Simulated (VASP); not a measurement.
Set up this calculation in VASP 6.6.1, as the native input.

* Task: single point
* Functional: PBE
* Potentials or basis: VASP PAW PBE potentials, release 64 (Ge_d)
* Cutoff: 520 eV
* k mesh: 18 × 18 × 16
* Occupations: gaussian, width 0.1 eV
* Spin: no spin polarisation
* Dipole correction: no
* Further INCAR settings: ALGO = Fast; EDIFF = 1e-07; NBANDS = 13; ISYM = 0

The structure of Ge lies in POSCAR:

```
Ge
1.0
    0.0000000000      2.0748588871      2.0748588871
    2.0748588871      0.0000000000      2.0748588871
    1.9909244661      1.9909244661      0.0839344210
Ge
1
Direct
    0.0000000000      0.0000000000      0.0000000000
```

This cell differs from its parent crystal: strained.

The input as run:

INCAR

```
SYSTEM = Ge
PREC     = Accurate       ! precision mode
ENCUT    = 520            ! plane-wave cutoff, eV
EDIFF    = 1E-7           ! SCF threshold, eV
ISMEAR   = 0              ! smearing method
SIGMA    = 0.1            ! smearing width, eV
LREAL    = .FALSE.        ! projectors in reciprocal space
LASPH    = .TRUE.         ! aspherical terms in the spheres
NELM     = 60             ! most SCF steps
ALGO     = Fast           ! electronic algorithm
ISIF     = 2              ! what is computed and relaxed
LWAVE    = .FALSE.        ! write WAVECAR
LCHARG   = .FALSE.        ! write CHGCAR
GGA      = PE             ! functional
NBANDS   = 13             ! bands
ISYM     = 0
```

KPOINTS

```
Automatic mesh
0
G
  18 18 16
  0 0 0
```

Potentials or basis: VASP PAW PBE potentials, release 64 (Ge_d).

The run is started by

```sh
$ cat potpaw_PBE.64/Ge_d/POTCAR > POTCAR
$ mpirun -np 1 vasp_std > vasp.out
```

Results of the run:

```
Pressure               : 13.8 GPa
Band gap on the k mesh : zero (bands 7 and 8 overlap by 12.28 eV)
```

Caveat: the cell differs from its parent crystal (strained); the cell stands under pressure.

Wall time 3.8 min on 1 thread of Intel(R) Xeon(R) 6975P-C (Granite Rapids), with other jobs on the host, peak memory 0.61 GiB.
